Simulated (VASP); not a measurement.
A run of VASP 6.6.1 is set up as follows.

File POSCAR:

```
Al16Au
1.0
    5.7275650000      0.0000000000      0.0000000000
    0.0000000000      5.7275650000      0.0000000000
    0.0000000000      0.0000000000     17.0750000000
Al Au
16 1
Direct
    0.2499999564      0.2499999564      0.0585652123
    0.7500000436      0.2499999564      0.0585652123
    0.2499999564      0.7500000436      0.0585652123
    0.7500000436      0.7500000436      0.0585652123
   -0.0026232788      0.0024682391      0.1775276720
    0.5014727899      0.0023929890      0.1774947584
   -0.0025543141      0.4983555839      0.1775113909
    0.5014422359      0.4984058671      0.1775173646
    0.2488554909      0.2506852388      0.2919419619
    0.7489591126      0.2507685203      0.2909495168
    0.2490061658      0.7507350855      0.2862989165
    0.7490034596      0.7508314615      0.2919425476
    0.0117493210     -0.0121603159      0.4095544363
    0.4852227779     -0.0121903462      0.4094982723
    0.0117213860      0.5142810252      0.4094662372
    0.4851197673      0.5144919351      0.4094419327
    0.7480842208      0.2513586489      0.4876502489
```

Contents of INCAR.step1:

```
SYSTEM = Al16Au
ALGO = Normal ; EDIFF = 1E-4
ENCUT = 520 ; GGA = PE
ISMEAR = 0 ; LASPH = .TRUE.
LCHARG = .FALSE. ; LREAL = Auto
LWAVE = .TRUE. ; NBANDS = 44
NELM = 80 ; PREC = Accurate
SIGMA = 0.05
```

INCAR.step2

```
SYSTEM = Al16Au
ALGO = Normal ; EDIFF = 1E-7
ENCUT = 520 ; ISIF = 2
ISMEAR = 0 ; ISTART = 1
LASPH = .TRUE. ; LCHARG = .FALSE.
LMIXTAU = .TRUE. ; LREAL = Auto
LWAVE = .FALSE. ; METAGGA = R2SCAN
NBANDS = 44 ; NELM = 80
PREC = Accurate ; SIGMA = 0.05
```

Contents of KPOINTS:

```
k-points
0
G
  4 4 1
  0 0 0
```

Potentials or basis: VASP PAW PBE potentials, release 64 (Al, Au).

Launch:

```bash
$ cat potpaw_PBE.64/Al/POTCAR potpaw_PBE.64/Au/POTCAR > POTCAR
$ cp INCAR.step1 INCAR
$ mpirun -np 1 vasp_std > vasp.out
$ cp INCAR.step2 INCAR
$ mpirun -np 1 vasp_std > vasp.out
```

(1) Estimate the largest force.

(2) What does it give for the band gap on the k mesh?

Results:

(1) 0.033 eV/Å.

(2) zero (an odd number of electrons rules out a gap without spin polarisation).

Caveat: there is no dipole correction, which matters where the two faces differ; the PAW data sets were made with another functional, which shifts forces and pressure a little; spin-orbit coupling is left out, which moves the levels of the heavy elements.

The r2SCAN single point behind this (17 atoms in its input) needed 62 min (wall time) on one MPI rank of Intel Xeon Platinum 8259CL (Skylake/Cascade Lake). The host was shared with other jobs.
